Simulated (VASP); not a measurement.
# Li2YAl3 (P6/mmm) in VASP: a series of runs

The runs below take Li2YAl3 through relaxation of cell and atoms, single point, with PBE.

Everything below comes from runs of VASP 6.6.1. Logs are shortened: lines on timing, memory, paths and dates and some standing lists are left out, and cuts for length are marked.

### Step 1. The cell of the first run

The structure is hexagonal, space group P6/mmm (No. 191). The conventional cell has a = 4.745 Å, b = 4.745 Å, c = 5.831 Å, α = 90.00°, β = 90.00°, γ = 120.00°. Li (site symmetry -6m2) has 3 Li at 2.74 Å and 5 Al at 2.74 to 2.92 Å within 3.6 Å. Within 3.6 Å of Y (site symmetry 6/mmm) lie 8 Al at 2.74 to 2.92 Å. Within 3.6 Å of Al (site symmetry -6m2) lie 3 Al at 2.74 Å and 3 Y at 2.74 Å and 2 Li at 2.92 Å. Al (site symmetry 6/mmm) has 6 Li at 2.74 Å and 2 Y at 2.92 Å within 3.6 Å.

The cell was generated, and may not be a known phase.

### Step 2. Relaxation of cell and atoms, PBE

Contents of INCAR:

```
SYSTEM = Li2YAl3
ALGO     = Normal         ! electronic algorithm
EDIFF    = 1E-6           ! SCF threshold, eV
EDIFFG   = -0.04          ! ionic threshold
ENCUT    = 600            ! plane-wave cutoff, eV
GGA      = PE             ! functional
IBRION   = 2              ! ionic algorithm
ISIF     = 3              ! what is computed and relaxed
ISMEAR   = 0              ! smearing method
LASPH    = .True.         ! aspherical terms in the spheres
LCHARG   = .False.        ! write CHGCAR
LREAL    = .False.        ! projectors in reciprocal space
LWAVE    = .False.        ! write WAVECAR
NELM     = 80             ! most SCF steps
NSW      = 90             ! ionic steps
PREC     = Accurate       ! precision mode
SIGMA    = 0.1            ! smearing width, eV
```

Contents of KPOINTS:

```
k-points
0
Gamma
  6 6 4
  0 0 0
```

Contents of POSCAR:

```
Li2YAl3
1.0
    4.7454700500      0.0000000000      0.0000000000
   -2.3727350200      4.1096976100      0.0000000000
    0.0000000000      0.0000000000      5.8312332100
Li Y Al
2 1 3
Direct
    0.3333333300      0.6666666700      0.0000000000
    0.6666666700      0.3333333300      0.0000000000
    0.0000000000      0.0000000000      0.5000000000
    0.3333333300      0.6666666700      0.5000000000
    0.6666666700      0.3333333300      0.5000000000
    0.0000000000      0.0000000000      0.0000000000
```

Potentials or basis: VASP PAW PBE potentials, release 64 (Li_sv, Y_sv, Al).

Launch:

```
cat potpaw_PBE.64/Li_sv/POTCAR potpaw_PBE.64/Y_sv/POTCAR potpaw_PBE.64/Al/POTCAR > POTCAR
mpirun -np 1 vasp_std > vasp.out
```

OUTCAR:

```text
SYSTEM = Li2YAl3
   EDIFF = 1E-6
   EDIFFG = -0.04
   ENCUT = 600
   GGA = PE
   IBRION = 2
   ISIF = 3
   ISMEAR = 0
   LASPH = .True.
   LREAL = .False.
   NELM = 80
   NSW = 90
   PREC = Accurate

 ion  position               nearest neighbor table
   1  0.333  0.667  0.000-   6 2.74   6 2.74   6 2.74   4 2.92   4 2.92
   2  0.667  0.333  0.000-   6 2.74   6 2.74   6 2.74   5 2.92   5 2.92
   3  0.000  0.000  0.500-   4 2.74   5 2.74   4 2.74   5 2.74   5 2.74   4 2.74   6 2.92   6 2.92

   4  0.333  0.667  0.500-   5 2.74   3 2.74   5 2.74   3 2.74   3 2.74   5 2.74   1 2.92   1 2.92

   5  0.667  0.333  0.500-   4 2.74   3 2.74   4 2.74   3 2.74   3 2.74   4 2.74   2 2.92   2 2.92

   6  0.000  0.000  0.000-   1 2.74   2 2.74   1 2.74   2 2.74   2 2.74   1 2.74   3 2.92   3 2.92

  LATTYP: Found a hexagonal cell.
 ALAT       =     4.7454700500
 C/A-ratio  =     1.2287999184

  Lattice vectors:

 A1 = (   4.7454700500,   0.0000000000,   0.0000000000)
 A2 = (  -2.3727350200,   4.1096976100,   0.0000000000)
 A3 = (   0.0000000000,   0.0000000000,   5.8312332100)

Analysis of symmetry for initial positions (statically):
=====================================================================
 Subroutine PRICEL returns:
 Original cell was already a primitive cell.

 Routine SETGRP: Setting up the symmetry group for a
 hexagonal supercell.

 Subroutine GETGRP returns: Found 24 space group operations
 (whereof 24 operations were pure point group operations)
 out of a pool of 24 trial point group operations.

The static configuration has the point symmetry D_6h.

Analysis of symmetry for dynamics (positions and initial velocities):
=====================================================================
 Subroutine PRICEL returns:
 Original cell was already a primitive cell.

 Routine SETGRP: Setting up the symmetry group for a
 hexagonal supercell.

 Subroutine GETGRP returns: Found 24 space group operations
 (whereof 24 operations were pure point group operations)
 out of a pool of 24 trial point group operations.

The dynamic configuration has the point symmetry D_6h.

 Subroutine INISYM returns: Found 24 space group operations
 (whereof 24 operations are pure point group operations),
 and found     1 'primitive' translations

----------------------------------------------------------------------------------------

                                     Primitive cell

  volume of cell :     113.7233

  direct lattice vectors                    reciprocal lattice vectors
     4.745470050  0.000000000  0.000000000     0.210727281  0.121663452  0.000000000
    -2.372735020  4.109697610  0.000000000     0.000000000  0.243326905  0.000000000
     0.000000000  0.000000000  5.831233210     0.000000000  0.000000000  0.171490312

  length of vectors
     4.745470050  4.745470042  5.831233210     0.243326905  0.243326905  0.171490312

  position of ions in fractional coordinates (direct lattice)
     0.333333330  0.666666670  0.000000000
     0.666666670  0.333333330  0.000000000
     0.000000000  0.000000000  0.500000000
     0.333333330  0.666666670  0.500000000
     0.666666670  0.333333330  0.500000000
     0.000000000  0.000000000  0.000000000

  ion indices of the primitive-cell ions
   primitive index   ion index
                 1           1
                 2           2
                 3           3
                 4           4
                 5           5
                 6           6

----------------------------------------------------------------------------------------

 KPOINTS: k-points

Automatic generation of k-mesh.
 Grid dimensions read from file:
 generate k-points for:    6    6    4

 Generating k-lattice:

  Cartesian coordinates                     Fractional coordinates (reciprocal lattice)
     0.035121213  0.020277242  0.000000000     0.166666667  0.000000000  0.000000000
     0.000000000  0.040554484  0.000000000     0.000000000  0.166666667  0.000000000
     0.000000000  0.000000000  0.042872578     0.000000000  0.000000000  0.250000000

  Length of vectors
     0.040554484  0.040554484  0.042872578

  Shift w.r.t. Gamma in fractional coordinates (k-lattice)
     0.000000000  0.000000000  0.000000000

 Subroutine IBZKPT returns following result:
 ===========================================

 Found     21 irreducible k-points:

 Following reciprocal coordinates:
            Coordinates               Weight
  0.000000  0.000000  0.000000      1.000000
  0.166667  0.000000  0.000000      6.000000
  0.333333 -0.000000  0.000000      6.000000
  0.500000 -0.000000  0.000000      3.000000
  0.166667  0.166667  0.000000      6.000000
  0.333333  0.166667  0.000000     12.000000
[... 13 lines left out ...]
  0.333333  0.166667  0.500000     12.000000
  0.333333  0.333333  0.500000      2.000000
   k-points           NKPTS =     21   k-points in BZ     NKDIM =     21   number of bands    NBANDS=     17
   number of dos      NEDOS =    301   number of ions     NIONS =      6
   total plane-waves  NPLWV =  76800
   dimension x,y,z NGX =    40 NGY =   40 NGZ =   48
   dimension x,y,z NGXF=    80 NGYF=   80 NGZF=   96
   ions per type =               2   1   3
   NGX,Y,Z   is equivalent  to a cutoff of  14.01, 14.01, 13.68 a.u.
   NGXF,Y,Z  is equivalent  to a cutoff of  28.03, 28.03, 27.37 a.u.
 SYSTEM =  Li2YAl3
   PREC   = accura    normal or accurate (medium, high low for compatibility)
   ISTART =      0    job   : 0-new  1-cont  2-samecut
   ICHARG =      2    charge: 1-file 2-atom 10-const
   ISPIN  =      1    spin polarized calculation?
   LNONCOLLINEAR =      F non collinear calculations
   LSORBIT =      F    spin-orbit coupling
   LASPH  =      T    aspherical Exc in radial PAW
   ENCUT  =  600.0 eV  44.10 Ry    6.64 a.u.   9.48  9.48 11.65*2*pi/ulx,y,z
   NELM   =     80;   NELMIN=  2; NELMDL= -5     # of ELM steps
   EDIFF  = 0.1E-05   stopping-criterion for ELM
   LREAL  =      F    real-space projection
   EDIFFG = -.4E-01   stopping-criterion for IOM
   NSW    =     90    number of steps for IOM
   IBRION =      2    ionic relax: 0-MD 1-quasi-New 2-CG
   NFREE  =      1    steps in history (QN), initial steepest desc. (CG)
   ISIF   =      3    stress and relaxation
   ISYM   =      2    0-nonsym 1-usesym 2-fastsym
   POTIM  = 0.5000    time-step for ionic-motion
   TEBEG  =    0.0;   TEEND  =   0.0 temperature during run
   PSTRESS=    0.0 pullay stress
   NELECT =      26.0000    total number of electrons
   NUPDOWN=      -1.0000    fix difference up-down
   EMIN   =  10.00;   EMAX   =-10.00  energy-range for DOS
   EFERMI =   0.00;   METHOD = LEGACY
   ISMEAR =     0;   SIGMA  =   0.10  broadening in eV -4-tet -1-fermi 0-gaus
   EFERMI_NEDOS =   21; number of points for ismear=-14 and -15
   IALGO  =     38    algorithm
   IMIX   =      4    mixing-type and parameters
     AMIX     =   0.40;   BMIX     =  1.00
     AMIX_MAG =   1.60;   BMIX_MAG =  1.00
  volume/ion in A,a.u.               =      18.95       127.91
  Fermi-wavevector in a.u.,A,eV,Ry     =   1.001035  1.891683 13.634016  1.002072
  Thomas-Fermi vector in A             =   2.133431
   LORBIT       =      0    0 simple, 1 ext, 2 COOP (PROOUT), +10 PAW based schemes
   GGA     = PE    functional components
   LHFCALC =     F    Hartree Fock is set to
   AEXX    =    0.0000 exact exchange contribution
   IVDW    =     0    specifies the selected vdW correction
   LEPSILON=     F    determine dielectric tensor
   LRPA    =     F    only Hartree local field effects (RPA)
 conjugate gradient relaxation of ions
 non-spin polarized calculation
 Gauss-broadening in eV      SIGMA  =   0.10
  energy-cutoff  :      600.00
  volume of cell :      113.72
 maximum number of plane-waves:      3876
 NGX is ok and might be reduce to    40

--------------------------------------- Ionic step        1  -------------------------------------------

 number of electron      25.9999997 magnetization

 Free energy of the ion-electron system (eV)
  ---------------------------------------------------
  ext. energy  EPLUGINS =         0.00000000
  ---------------------------------------------------
  free energy    TOTEN  =       -20.26204626 eV

  energy without entropy =      -20.24481142  energy(sigma->0) =      -20.25342884

------------------------ aborting loop because EDIFF is reached ----------------------------------------

  FORCE on cell =-STRESS in cart. coord.  units (eV):
  Direction    XX          YY          ZZ          XY          YZ          ZX
  --------------------------------------------------------------------------------------
  -------------------------------------------------------------------------------------
  Total        8.7781825      8.7781824     -1.3631366      0.0000000      0.0000000      0.0000000
  in kB      123.6703731    123.6703727    -19.2043864      0.0000002      0.0000000      0.0000000
  external PRESSURE =      76.0454531 kB  Pullay stress =       0.0000000 kB
[... 65 lines left out ...]
  energy  without entropy=      -20.8444735177  energy(sigma->0) =      -20.85291517

--------------------------------------- Ionic step        3  -------------------------------------------

 number of electron      26.0000001 magnetization

 Free energy of the ion-electron system (eV)
  ---------------------------------------------------
  ext. energy  EPLUGINS =         0.00000000
  ---------------------------------------------------
  free energy    TOTEN  =       -20.86199253 eV

  energy without entropy =      -20.84513249  energy(sigma->0) =      -20.85356251

 E-fermi :   3.5897     XC(G=0):  -8.8275

 val. band max:        3.5854785922   @ k =   0.1667   0.1667   0.0000
 cond. band min:       3.6054431345   @ k =   0.3333   0.1667   0.0000
 fundamental gap:      0.0199645423
 Fermi energy:         3.5897453111

 k-point     1 :       0.0000    0.0000    0.0000
  band No.  band energies     occupation
      1     -42.8011      2.00000
      2     -42.7872      2.00000
      3     -38.6582      2.00000
      4     -18.8125      2.00000
      5     -18.8125      2.00000
      6     -18.6437      2.00000
[... 9 lines left out ...]
     16       5.2444      0.00000
     17       6.1617      0.00000
[... 431 lines left out ...]
  FREE ENERGIE OF THE ION-ELECTRON SYSTEM (eV)
  ---------------------------------------------------
  free  energy   TOTEN  =       -20.8619925259 eV

  energy  without entropy=      -20.8451324924  energy(sigma->0) =      -20.85356251

 reached required accuracy - stopping structural energy minimisation
```

Run time: 62 s. Hardware: 1 thread of Intel Xeon 6975P-C (Granite Rapids), shared host; peak memory 0.31 GiB.

What came out:

```
Free energy                           : -20.8620 eV
Relaxed volume                        : 21.58 Å³/atom
Relaxed cell                          : a = 5.093 Å, b = 5.093 Å, c = 5.765 Å, α = 90.00°, β = 90.00°, γ = 120.00°
Space group after relaxing (to 0.1 Å) : P6/mmm (No. 191)
Energy gained by relaxing             : 100.0 meV/atom
Ionic steps                           : 3
Pressure after relaxing               : 0.1 GPa
Band gap on the k mesh                : zero (bands 13 and 14 overlap by 0.88 eV)
```

Stress tensor (GPa, compression positive):
```
0.01 0.00 0.00
0.00 0.01 0.00
0.00 0.00 0.18
```

Step by step:
| step | energy change (eV) | largest force (eV/Å) | pressure (GPa) | volume (Å³) |
| --- | --- | --- | --- | --- |
| 1 | 0.0000 | 0.0000 | 7.60 | 113.72 |
| 2 | -0.5993 | 0.0000 | 0.25 | 128.91 |
| 3 | -0.5999 | 0.0000 | 0.07 | 129.51 |

Final structure:
```yaml
crystal:
  lattice:
    - [5.09319, 0.00000, 0.00000]
    - [-2.54660, 4.41084, 0.00000]
    - [0.00000, 0.00000, 5.76488]
  atoms:
    - { symbol: Li, position: [0.33333, 0.66667, 0.00000] }
    - { symbol: Li, position: [0.66667, 0.33333, 0.00000] }
    - { symbol: Y, position: [0.00000, 0.00000, 0.50000] }
    - { symbol: Al, position: [0.33333, 0.66667, 0.50000] }
    - { symbol: Al, position: [0.66667, 0.33333, 0.50000] }
    - { symbol: Al, position: [0.00000, 0.00000, 0.00000] }
```

Levels at points of the mesh, in eV from the Fermi level:
```tsv
k point	band 11	band 12	band 13	band 14	band 15	band 16
(0.00, 0.00, 0.00)	-2.18	-0.71	0.51	0.51	1.65	1.65
(0.50, 0.00, 0.00)	-1.63	-0.43	-0.38	-0.28	0.90	1.11
(0.00, 0.00, 0.50)	-0.78	-0.76	0.04	0.04	0.38	2.07
(0.50, 0.00, 0.50)	-1.23	-1.17	-0.96	0.10	0.63	0.95
```

Caveat: the cutoff is under 1.25 times the usual one of these potentials, so pressure, stress and relaxed cells hold a basis-set (Pulay) error.

### Step 3. Single point, PBE

This run uses another cell than the first one, of 21.73 Å³/atom.

Contents of INCAR:

```
SYSTEM = Li2YAl3
PREC = Accurate
ENCUT = 520
EDIFF = 1E-6
ISMEAR = 0
SIGMA = 0.1
LREAL = .FALSE.
LASPH = .TRUE.
NELM = 80
ALGO = Fast
ISIF = 2
LWAVE = .FALSE.
LCHARG = .TRUE.
GGA = PE
LELF = .TRUE.
LVHAR = .TRUE.
NBANDS = 22
```

Contents of KPOINTS:

```
Automatic mesh
0
G
  12 12 8
  0 0 0
```

Contents of POSCAR:

```
Li2YAl3
1.0
    5.1127978443      0.0000000000      0.0000000000
   -2.5563989222      4.4278128176      0.0000000000
    0.0000000000      0.0000000000      5.7583186069
Li Y Al
2 1 3
Direct
    0.3333333333      0.6666666667      0.0000000000
    0.6666666667      0.3333333333      0.0000000000
    0.0000000000      0.0000000000      0.5000000000
    0.3333333333      0.6666666667      0.5000000000
    0.6666666667      0.3333333333      0.5000000000
    0.0000000000      0.0000000000      0.0000000000
```

Potentials or basis: VASP PAW PBE potentials, release 64 (Li_sv, Y_sv, Al).

Launch:

```
cat potpaw_PBE.64/Li_sv/POTCAR potpaw_PBE.64/Y_sv/POTCAR potpaw_PBE.64/Al/POTCAR > POTCAR
mpirun -np 1 vasp_std > vasp.out
```

Wall time 6.1 min (1 thread of Intel Xeon 6975P-C (Granite Rapids), shared host); peak memory 0.48 GiB.

The run converged. Its results:

| Item | Value |
| --- | --- |
| Free energy | -20.8389 eV |
| Band gap on the k mesh | zero (bands 13 and 14 overlap by 0.84 eV) |

Levels at points of the mesh, in eV from the Fermi level:
```tsv
k point	band 10	band 11	band 12	band 13	band 14	band 15	band 16	band 17
(0.00, 0.00, 0.00)	-2.24	-2.24	-0.84	0.39	0.39	1.56	1.56	2.46
(0.50, 0.00, 0.00)	-1.85	-1.69	-0.51	-0.46	-0.36	0.82	1.03	1.05
(0.00, 0.00, 0.50)	-2.11	-0.90	-0.84	-0.07	-0.07	0.28	1.96	1.96
(0.50, 0.00, 0.50)	-3.01	-1.33	-1.26	-1.06	0.02	0.52	0.87	2.79
```

Caveat: the cutoff is under 1.25 times the usual one of these potentials, so pressure, stress and relaxed cells hold a basis-set (Pulay) error.

(Part 1 of 2 ends here.)
